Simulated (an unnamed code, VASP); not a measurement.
# One calculation of NbCSeS, two programs

```
Nb S Se C
1.0
     3.37737    0.00000    0.00000
    -1.68868    2.92489    0.00000
     0.00000    0.00000   20.24271
Nb S Se C
1 1 1 1
Direct
  0.00000 0.00000 0.28331
  0.33333 0.66667 0.35779
  0.33333 0.66667 0.19760
  0.88889 0.11111 0.37113
```

Alike in both runs: task single point; functional PBE; dispersion D3(BJ); k mesh 9 × 9 × 1; occupations gaussian, width 0.1 eV; collinear spin.

|  | VASP | unnamed code |
| --- | --- | --- |
| version | VASP 6.6.1 | unnamed code |
| potentials or method | VASP PAW PBE potentials, release 64 (Nb_sv, S, Se, C), cutoff 520 eV | scalar-relativistic, plane waves, PAW |
| valence electrons in the cell | 29 | 39 |

The unnamed code gave:

* gap on the k mesh at the Fermi level (eV): none
* rms of the force components (eV/Å): 1.997
* net moment per atom (μB): 0.00

Question: What did VASP give for the same quantities?

Answer: gap on the k mesh at the Fermi level (eV): none; rms of the force components (eV/Å): 1.975; net moment per atom (μB): 0.00.

Atom by atom the forces differ by 0.023 eV/Å (rms over components). A gap of «none» marks a metal or a gap that the smearing closes. VASP's potentials hold 29 valence electrons a cell and the unnamed code's 39, so a difference there can come from the potentials and not from the codes. The unnamed code's warnings: seeded moment not kept.

How long it took:

|  | VASP | unnamed code |
| --- | --- | --- |
| wall time | not given | 29 s |
| run on | 1 core | 1 thread |
| processor | Intel Xeon 6975P-C (Granite Rapids) | Intel Xeon Platinum 8488C (Sapphire Rapids) |
| launch command | `mpirun -np 1 vasp_std > vasp.out` | `dft run input.yaml --threads 1 --pin off --max-ram 3072MiB --backend cpu --events-out ev --progress --plain --runs-dir out` |

Each run was timed once on a shared host, so it is rough. A run may also have computed things that aren't shown. The unnamed code was a development build. These times show the scale of the cost.
